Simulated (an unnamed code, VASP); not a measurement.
AlSi62: VASP beside the unnamed code

```
Si Al
1.0
    10.86000    0.00000    0.00000
     0.00000   10.86000    0.00000
     0.00000    0.00000   10.86000
Si Al
62 1
Direct
  0.50082 0.99778 0.99909
  0.63916 0.12186 0.11084
  0.87814 0.36084 0.11084
  0.75091 0.99778 0.24918
  0.87593 0.12407 0.37406
  0.98797 0.01203 0.00142
  0.12618 0.12396 0.12532
  0.25106 0.24894 0.99894
  0.37991 0.37199 0.12199
  0.50928 0.49072 0.99478
  0.62801 0.62009 0.12199
  0.75106 0.74894 0.99894
  0.87604 0.87382 0.12532
  0.25122 0.99752 0.25030
  0.37745 0.12462 0.37255
  0.50928 0.24478 0.24072
  0.62801 0.37199 0.37009
  0.75522 0.49072 0.24072
  0.87538 0.62255 0.37255
  0.49970 0.99752 0.49878
  0.62468 0.12396 0.62382
  0.75106 0.24894 0.49894
  0.87604 0.37532 0.62382
  0.74858 0.01203 0.76203
  0.00222 0.49918 0.99909
  0.12719 0.62425 0.12565
  0.24944 0.75056 0.99848
  0.37575 0.87281 0.12565
  0.00222 0.24909 0.24918
  0.12719 0.37565 0.37425
  0.25429 0.49740 0.24740
  0.37611 0.62389 0.37389
  0.50260 0.74571 0.24740
  0.62435 0.87281 0.37425
  0.99897 0.00103 0.50290
  0.11770 0.12819 0.63230
  0.24944 0.24848 0.50056
  0.37575 0.37565 0.62281
  0.50260 0.49740 0.49571
  0.62435 0.62425 0.62281
  0.75152 0.75056 0.50056
  0.87181 0.88230 0.63230
  0.24710 0.00103 0.75103
  0.37594 0.12407 0.87407
  0.50082 0.24909 0.74778
  0.63916 0.36084 0.87186
  0.75091 0.49918 0.74778
  0.87593 0.62406 0.87407
  0.00248 0.74878 0.25030
  0.12440 0.87560 0.37727
  0.00248 0.50030 0.49878
  0.12440 0.62727 0.62560
  0.25082 0.74918 0.49918
  0.37273 0.87560 0.62560
  0.98797 0.25142 0.76203
  0.12618 0.37532 0.87396
  0.25122 0.50030 0.74752
  0.37745 0.62255 0.87462
  0.49970 0.74878 0.74752
  0.62468 0.87382 0.87396
  0.99897 0.75290 0.75103
  0.11770 0.88230 0.87819
  0.81437 0.18563 0.93563
```

Alike in both runs: functional PBE; k mesh 1 × 1 × 1; occupations gaussian, width 0.02 eV; collinear spin.

The unnamed code relaxed the structure, and its values are those at the end. VASP's run is a single point on that final structure, the one shown.

|  | VASP | unnamed code |
| --- | --- | --- |
| version | VASP 6.6.1 | unnamed code |
| potentials or method | VASP PAW PBE potentials, release 64 (Si, Al) | scalar-relativistic, plane waves, PAW |
| plane-wave cutoff (eV) | 520 | 420 |
| valence electrons in the cell | 251 | 251 |

```tsv
	VASP	unnamed code	unnamed code less VASP
rms of the force components (eV/Å)	0.003	0.003	-0.0001
net moment per atom (μB)	0.02	0.02	0.000
```

The functional is the same, so the differences come from potentials, cutoffs and numerics.

Time and hardware:

- unnamed code: 54 s of wall time on 4 threads of an Intel Xeon Platinum 8259CL (Skylake/Cascade Lake), started by `dft run input.yaml --threads 4 --pin off --max-ram 10240MiB --backend cpu --events-out ev --progress --plain --runs-dir out`.

Each run was timed once on a shared host, so it is rough. The unnamed code's time covers its whole relaxation, of 8 steps. The unnamed code was a development build. These times show the scale of the cost.
